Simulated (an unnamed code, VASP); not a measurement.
## WF3: VASP beside the unnamed code

```
W F
1.0
     4.07044    0.00000    0.00000
     0.00000    4.07044    0.00000
     0.00000    0.00000    4.07044
W F
1 3
Direct
  0.00000 0.00000 0.00000
  0.50000 0.00000 0.00000
  0.00000 0.50000 0.00000
  0.00000 0.00000 0.50000
```

Alike in both runs: functional PBE; k mesh 5 × 5 × 5; occupations gaussian, width 0.2 eV; no spin polarisation.

The unnamed code relaxed the structure, and its values are those at the end. VASP's run is a single point on that final structure, the one shown.

|  | VASP | unnamed code |
| --- | --- | --- |
| version | VASP 6.6.1 | unnamed code |
| potentials or method | VASP PAW PBE potentials, release 64 (W_sv, F) | scalar-relativistic, plane waves, PAW |
| plane-wave cutoff (eV) | 600 | 420 |
| valence electrons in the cell | 35 | 35 |

```tsv
	VASP	unnamed code	unnamed code less VASP
gap on the k mesh at the Fermi level (eV)	none	none	-
pressure (GPa)	1.1	0.3	-0.81
```

A gap of «none» marks a metal or a gap that the smearing closes.

Neither program's run includes spin-orbit coupling.

How long it took:

- unnamed code: 3.9 s of wall time on 1 thread of an Intel Xeon 6975P-C (Granite Rapids), started by `dft run input.yaml --threads 1 --pin off --max-ram 2560MiB --backend cpu --events-out ev --progress --plain --runs-dir out`.

Each run was timed once on a shared host, so it is rough. The unnamed code's time covers its whole relaxation, of 6 steps. The unnamed code was a development build.
